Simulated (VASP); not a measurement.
# Ga3SbAs2 (P3m1) in VASP: single point with PBEsol

Aim: the single point of Ga3SbAs2 with PBEsol.

Everything below comes from runs of VASP 6.6.1. Logs are shortened: lines on timing, memory, paths and dates and some standing lists are left out, and cuts for length are marked.

## 1. The cell of the first run

The structure is trigonal, space group P3m1 (No. 156). Conventional cell: a = 4.323 Å, b = 4.323 Å, c = 9.828 Å, α = 90.00°, β = 90.00°, γ = 120.00°. Ga (site symmetry 3m) has 1 As at 2.45 Å and 3 Sb at 2.65 Å within 3.2 Å. Within 3.3 Å of Ga (site symmetry 3m) lie 4 As at 2.46 to 2.59 Å. Within 3.4 Å of Ga (site symmetry 3m) lie 3 As at 2.59 Å and 1 Sb at 2.65 Å. Within 3.2 Å of As (site symmetry 3m) lie 4 Ga at 2.45 to 2.59 Å. As (site symmetry 3m) has 4 Ga at 2.46 to 2.59 Å within 3.3 Å. Sb (site symmetry 3m) has 4 Ga at 2.65 Å within 3.5 Å.

## 2. Single point, PBEsol

The input, INCAR:

```
  PREC = Accurate
  ENCUT = 400
  EDIFF = 1E-6
  ISMEAR = -1
  SIGMA = 0.05
  LREAL = F
  LASPH = T
  NELM = 120
  ALGO = Normal
  ISIF = 2
  LWAVE = F
  LCHARG = F
  GGA = PS
  NBANDS = 36
  GGA_COMPAT = F
```

The input, KPOINTS:

```
Automatic mesh
0
Gamma
  6 6 3
```

The input, POSCAR:

```
Ga3SbAs2
1.0
    3.0566970000     -3.0566970000      0.0000000000
    0.0000000000      3.0566970000     -3.0566970000
    5.6742244038      5.6742244038      5.6742244038
Ga As Sb
3 2 1
Direct
    0.0000000000      0.0000000000      0.9947790000
    0.3333330000      0.6666670000      0.3140650000
    0.6666670000      0.3333330000      0.6337770000
    0.0000000000      0.0000000000      0.2441560000
    0.3333330000      0.6666670000      0.5647400000
    0.6666670000      0.3333330000      0.9037630000
```

Potentials or basis: VASP PAW PBE potentials, release 64 (Ga_d, As, Sb).

Command:

```sh
> cat potpaw_PBE.64/Ga_d/POTCAR potpaw_PBE.64/As/POTCAR potpaw_PBE.64/Sb/POTCAR > POTCAR
> mpirun -np 1 vasp_std > vasp.out
```

OUTCAR:

```text
PREC = Accurate
   ENCUT = 400
   EDIFF = 1E-6
   ISMEAR = -1
   LREAL = F
   LASPH = T
   NELM = 120
   ISIF = 2
   GGA = PS

 ion  position               nearest neighbor table
   1  0.000  0.000  0.995-   4 2.45   6 2.65   6 2.65   6 2.65
   2  0.333  0.667  0.314-   5 2.46   4 2.59   4 2.59   4 2.59
   3  0.667  0.333  0.634-   5 2.59   5 2.59   5 2.59   6 2.65
   4  0.000  0.000  0.244-   1 2.45   2 2.59   2 2.59   2 2.59
   5  0.333  0.667  0.565-   2 2.46   3 2.59   3 2.59   3 2.59
   6  0.667  0.333  0.904-   1 2.65   1 2.65   1 2.65   3 2.65

  LATTYP: Found a hexagonal cell.
 ALAT       =     4.3228223535
 C/A-ratio  =     2.2735250624

  Lattice vectors:

 A1 = (   3.0566970000,  -3.0566970000,   0.0000000000)
 A2 = (   0.0000000000,   3.0566970000,  -3.0566970000)
 A3 = (   5.6742244038,   5.6742244038,   5.6742244038)

Analysis of symmetry for initial positions (statically):
=====================================================================
 Subroutine PRICEL returns:
 Original cell was already a primitive cell.

 Routine SETGRP: Setting up the symmetry group for a
 hexagonal supercell.

 Subroutine GETGRP returns: Found  6 space group operations
 (whereof  6 operations were pure point group operations)
 out of a pool of 24 trial point group operations.

The static configuration has the point symmetry C_3v.

Analysis of symmetry for dynamics (positions and initial velocities):
=====================================================================
 Subroutine PRICEL returns:
 Original cell was already a primitive cell.

 Routine SETGRP: Setting up the symmetry group for a
 hexagonal supercell.

 Subroutine GETGRP returns: Found  6 space group operations
 (whereof  6 operations were pure point group operations)
 out of a pool of 24 trial point group operations.

The dynamic configuration has the point symmetry C_3v.

 Subroutine INISYM returns: Found  6 space group operations
 (whereof  6 operations are pure point group operations),
 and found     1 'primitive' translations

----------------------------------------------------------------------------------------

                                     Primitive cell

  volume of cell :     159.0496

  direct lattice vectors                    reciprocal lattice vectors
     3.056697000 -3.056697000  0.000000000     0.218100344 -0.109050172 -0.109050172
     0.000000000  3.056697000 -3.056697000     0.109050172  0.109050172 -0.218100344
     5.674224404  5.674224404  5.674224404     0.058745180  0.058745180  0.058745180

  length of vectors
     4.322822353  4.322822353  9.828044961     0.267117278  0.267117278  0.101749636

  position of ions in fractional coordinates (direct lattice)
     0.000000000  0.000000000  0.994779000
     0.333333000  0.666667000  0.314065000
     0.666667000  0.333333000  0.633777000
     0.000000000  0.000000000  0.244156000
     0.333333000  0.666667000  0.564740000
     0.666667000  0.333333000  0.903763000

  ion indices of the primitive-cell ions
   primitive index   ion index
                 1           1
                 2           2
                 3           3
                 4           4
                 5           5
                 6           6

----------------------------------------------------------------------------------------

 KPOINTS: Automatic mesh

Automatic generation of k-mesh.
 Grid dimensions read from file:
 generate k-points for:    6    6    3

 Generating k-lattice:

  Cartesian coordinates                     Fractional coordinates (reciprocal lattice)
     0.036350057 -0.018175029 -0.018175029     0.166666667  0.000000000  0.000000000
     0.018175029  0.018175029 -0.036350057     0.000000000  0.166666667  0.000000000
     0.019581727  0.019581727  0.019581727     0.000000000  0.000000000  0.333333333

  Length of vectors
     0.044519546  0.044519546  0.033916545

  Shift w.r.t. Gamma in fractional coordinates (k-lattice)
     0.000000000  0.000000000  0.000000000

 Subroutine IBZKPT returns following result:
 ===========================================

 Found     17 irreducible k-points:

 Following reciprocal coordinates:
            Coordinates               Weight
  0.000000  0.000000  0.000000      1.000000
  0.166667  0.000000  0.000000      6.000000
  0.333333  0.000000  0.000000      6.000000
  0.500000  0.000000  0.000000      3.000000
  0.166667  0.166667  0.000000      6.000000
  0.333333  0.166667 -0.000000     12.000000
[... 9 lines left out ...]
 -0.166667  0.500000  0.333333     12.000000
  0.333333  0.333333  0.333333      4.000000
   k-points           NKPTS =     17   k-points in BZ     NKDIM =     17   number of bands    NBANDS=     36
   number of dos      NEDOS =    301   number of ions     NIONS =      6
   total plane-waves  NPLWV =  50176
   dimension x,y,z NGX =    28 NGY =   28 NGZ =   64
   dimension x,y,z NGXF=    56 NGYF=   56 NGZF=  128
   ions per type =               3   2   1
   NGX,Y,Z   is equivalent  to a cutoff of  10.77, 10.77, 10.83 a.u.
   NGXF,Y,Z  is equivalent  to a cutoff of  21.54, 21.54, 21.65 a.u.
 SYSTEM =  unknown system
   PREC   = accura    normal or accurate (medium, high low for compatibility)
   ISTART =      0    job   : 0-new  1-cont  2-samecut
   ICHARG =      2    charge: 1-file 2-atom 10-const
   ISPIN  =      1    spin polarized calculation?
   LNONCOLLINEAR =      F non collinear calculations
   LSORBIT =      F    spin-orbit coupling
   LASPH  =      T    aspherical Exc in radial PAW
   ENCUT  =  400.0 eV  29.40 Ry    5.42 a.u.   7.05  7.05 16.03*2*pi/ulx,y,z
   NELM   =    120;   NELMIN=  2; NELMDL= -5     # of ELM steps
   EDIFF  = 0.1E-05   stopping-criterion for ELM
   LREAL  =      F    real-space projection
   EDIFFG = 0.1E-04   stopping-criterion for IOM
   NSW    =      0    number of steps for IOM
   IBRION =     -1    ionic relax: 0-MD 1-quasi-New 2-CG
   NFREE  =      0    steps in history (QN), initial steepest desc. (CG)
   ISIF   =      2    stress and relaxation
   ISYM   =      2    0-nonsym 1-usesym 2-fastsym
   POTIM  = 0.5000    time-step for ionic-motion
   TEBEG  =    0.0;   TEEND  =   0.0 temperature during run
   PSTRESS=    0.0 pullay stress
   NELECT =      54.0000    total number of electrons
   NUPDOWN=      -1.0000    fix difference up-down
   EMIN   =  10.00;   EMAX   =-10.00  energy-range for DOS
   EFERMI =   0.00;   METHOD = LEGACY
   ISMEAR =    -1;   SIGMA  =   0.05  broadening in eV -4-tet -1-fermi 0-gaus
   EFERMI_NEDOS =   21; number of points for ismear=-14 and -15
   IALGO  =     38    algorithm
   IMIX   =      4    mixing-type and parameters
     AMIX     =   0.40;   BMIX     =  1.00
     AMIX_MAG =   1.60;   BMIX_MAG =  1.00
  volume/ion in A,a.u.               =      26.51       178.89
  Fermi-wavevector in a.u.,A,eV,Ry     =   1.142077  2.158212 17.746609  1.304339
  Thomas-Fermi vector in A             =   2.278775
   LORBIT       =      0    0 simple, 1 ext, 2 COOP (PROOUT), +10 PAW based schemes
   GGA     = PS    functional components
   LHFCALC =     F    Hartree Fock is set to
   AEXX    =    0.0000 exact exchange contribution
   IVDW    =     0    specifies the selected vdW correction
   LEPSILON=     F    determine dielectric tensor
   LRPA    =     F    only Hartree local field effects (RPA)
 non-spin polarized calculation
  energy-cutoff  :      400.00
  volume of cell :      159.05
 maximum number of plane-waves:      2902
   NGX = 15   NGY = 15   NGZ = 33

 number of electron      54.0000000 magnetization

 Free energy of the ion-electron system (eV)
  ---------------------------------------------------
  ext. energy  EPLUGINS =         0.00000000
  ---------------------------------------------------
  free energy    TOTEN  =       -25.84333856 eV

  energy without entropy =      -25.83913140  energy(sigma->0) =      -25.84123498

 E-fermi :   3.4151     XC(G=0):  -9.2622

 val. band max:        3.3575939338   @ k =   0.0000   0.0000   0.3333
 cond. band min:       3.5042622378   @ k =   0.0000   0.0000   0.0000
 fundamental gap:      0.1466683040
 Fermi energy:         3.4151030504

 k-point     1 :       0.0000    0.0000    0.0000
  band No.  band energies     occupation
      1     -11.3812      2.00000
      2     -11.3386      2.00000
      3     -11.3386      2.00000
      4     -11.3274      2.00000
      5     -11.3007      2.00000
      6     -11.3007      2.00000
[... 28 lines left out ...]
     35       7.4544      0.00000
     36       7.5849      0.00000

 k-point     2 :       0.1667    0.0000    0.0000
  band No.  band energies     occupation
      1     -11.3832      2.00000
      2     -11.3452      2.00000
      3     -11.3350      2.00000
      4     -11.3228      2.00000
      5     -11.3026      2.00000
      6     -11.3001      2.00000
[... 28 lines left out ...]
     35       7.8368      0.00000
     36       7.8543      0.00000

 k-point     3 :       0.3333    0.0000    0.0000
  band No.  band energies     occupation
      1     -11.3909      2.00000
      2     -11.3486      2.00000
      3     -11.3284      2.00000
      4     -11.3264      2.00000
      5     -11.3058      2.00000
      6     -11.2984      2.00000
[... 28 lines left out ...]
     35       8.8183      0.00000
     36       8.9299      0.00000

 k-point     4 :       0.5000    0.0000    0.0000
  band No.  band energies     occupation
      1     -11.3959      2.00000
      2     -11.3482      2.00000
      3     -11.3314      2.00000
      4     -11.3256      2.00000
      5     -11.3069      2.00000
      6     -11.2971      2.00000
[... 28 lines left out ...]
     35       8.9006      0.00000
     36      10.2321      0.00000

 k-point     5 :       0.1667    0.1667    0.0000
  band No.  band energies     occupation
      1     -11.3878      2.00000
      2     -11.3490      2.00000
      3     -11.3305      2.00000
      4     -11.3234      2.00000
      5     -11.3049      2.00000
      6     -11.2995      2.00000
[... 382 lines left out ...]
 k-point    15 :       0.3333    0.1667    0.3333
  band No.  band energies     occupation
      1     -11.3934      2.00000
      2     -11.3496      2.00000
      3     -11.3311      2.00000
      4     -11.3250      2.00000
      5     -11.3059      2.00000
      6     -11.2988      2.00000
[... 28 lines left out ...]
     35       8.8801      0.00000
     36       9.1564      0.00000

 k-point    16 :      -0.1667    0.5000    0.3333
  band No.  band energies     occupation
      1     -11.3933      2.00000
      2     -11.3497      2.00000
      3     -11.3311      2.00000
      4     -11.3250      2.00000
      5     -11.3059      2.00000
      6     -11.2988      2.00000
[... 28 lines left out ...]
     35       8.7112      0.00000
     36       9.5702      0.00000

 k-point    17 :       0.3333    0.3333    0.3333
  band No.  band energies     occupation
      1     -11.3934      2.00000
      2     -11.3503      2.00000
      3     -11.3328      2.00000
      4     -11.3237      2.00000
      5     -11.3043      2.00000
      6     -11.3007      2.00000
[... 28 lines left out ...]
     35       8.8597      0.00000
     36       9.1572      0.00000

------------------------ aborting loop because EDIFF is reached ----------------------------------------

  FORCE on cell =-STRESS in cart. coord.  units (eV):
  Direction    XX          YY          ZZ          XY          YZ          ZX
  --------------------------------------------------------------------------------------
  -------------------------------------------------------------------------------------
  Total       -3.7225647     -3.7225647     -3.7225647      1.8173707      1.8173707      1.8173707
  in kB      -37.4990529    -37.4990529    -37.4990529     18.3071849     18.3071849     18.3071849
  external PRESSURE =     -37.4990529 kB  Pullay stress =       0.0000000 kB

 VOLUME and BASIS-vectors are now :
 -----------------------------------------------------------------------------
  energy-cutoff  :      400.00
  volume of cell :      159.05
      direct lattice vectors                 reciprocal lattice vectors
     3.056697000 -3.056697000  0.000000000     0.218100344 -0.109050172 -0.109050172
     0.000000000  3.056697000 -3.056697000     0.109050172  0.109050172 -0.218100344
     5.674224404  5.674224404  5.674224404     0.058745180  0.058745180  0.058745180

 POSITION                                       TOTAL-FORCE (eV/Angst)
 -----------------------------------------------------------------------------------
      5.64460      5.64460      5.64460        -0.007532     -0.007532     -0.007532
      2.80097      2.80098     -0.25572        -0.000587     -0.000587     -0.000587
      5.63399      2.57729      2.57729         0.002625      0.002625      0.002625
      1.38540      1.38540      1.38540         0.001647      0.001647      0.001647
      4.22336      4.22336      1.16666        -0.000898     -0.000898     -0.000898
      7.16595      4.10925      4.10926         0.004745      0.004745      0.004745
 -----------------------------------------------------------------------------------
    total drift:                               -0.001410     -0.001584     -0.001405

  FREE ENERGIE OF THE ION-ELECTRON SYSTEM (eV)
  ---------------------------------------------------
  free  energy   TOTEN  =       -25.8433385624 eV

  energy  without entropy=      -25.8391313969  energy(sigma->0) =      -25.84123498
```

It took 24 s on 1 thread of Intel Xeon 8481C, shared host; peak memory 0.24 GiB.

Results:

```yaml
Free_energy: -25.8433 eV
Pressure: -3.7 GPa
Largest_force: 0.013 eV/Å
Band_gap_on_the_k_mesh: zero (bands 27 and 28 overlap by 0.15 eV)
```

Forces in eV/Å, atoms in the order of the input:
```
Ga  -0.008 -0.008 -0.008
Ga  -0.001 -0.001 -0.001
Ga   0.003  0.003  0.003
As   0.002  0.002  0.002
As  -0.001 -0.001 -0.001
Sb   0.005  0.005  0.005
```

Caveat: the cell stands under tension; semilocal functionals underestimate gaps, and a narrow one can read as zero; the PAW data sets were made with another functional, which shifts forces and pressure a little; spin-orbit coupling is left out, which moves the levels of the heavy elements.

The gap in the log of VASP goes by the Fermi energy; the results here count the filled bands.